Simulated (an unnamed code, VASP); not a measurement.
Two plane-wave programs on BiB

```
B Bi
1.0
     1.86493    1.07672    3.06150
    -1.86493    1.07672    3.06150
     0.00000   -2.15343    3.06150
B Bi
1 1
Direct
  0.50000 0.50000 0.50000
  0.00000 0.00000 0.00000
```

Alike in both runs: functional PBE; k mesh 6 × 6 × 6; occupations gaussian, width 0.1 eV; no spin polarisation.

The unnamed code relaxed the structure, and its values are those at the end. VASP's run is a single point on that final structure, the one shown.

|  | VASP | unnamed code |
| --- | --- | --- |
| version | VASP 6.6.1 | unnamed code |
| potentials or method | VASP PAW PBE potentials, release 64 (B, Bi_d) | scalar-relativistic, plane waves, PAW |
| plane-wave cutoff (eV) | 520 | 420 |
| valence electrons in the cell | 18 | 18 |

```csv
,VASP,unnamed code,unnamed code less VASP
gap on the k mesh at the Fermi level (eV),none,none,-
pressure (GPa),0.1,0.1,0.00
```

A gap of «none» marks a metal or a gap that the smearing closes.

Spin-orbit coupling is off throughout.

How long it took:

|  | unnamed code | VASP |
| --- | --- | --- |
| wall time | 18 s | not given |
| run on | 1 thread | 1 core |
| processor | Arm Neoverse V2 | Intel Xeon Platinum 8275CL (Skylake/Cascade Lake) |
| launch command | `dft run input.yaml --threads 1 --pin off --max-ram 2560MiB --backend cpu --events-out ev --progress --plain --runs-dir out` | `mpirun -np 1 vasp_std > vasp.out` |

Each run was timed once on a shared host, so it is rough. The unnamed code's time covers its whole relaxation, of 16 steps. The unnamed code was a development build.
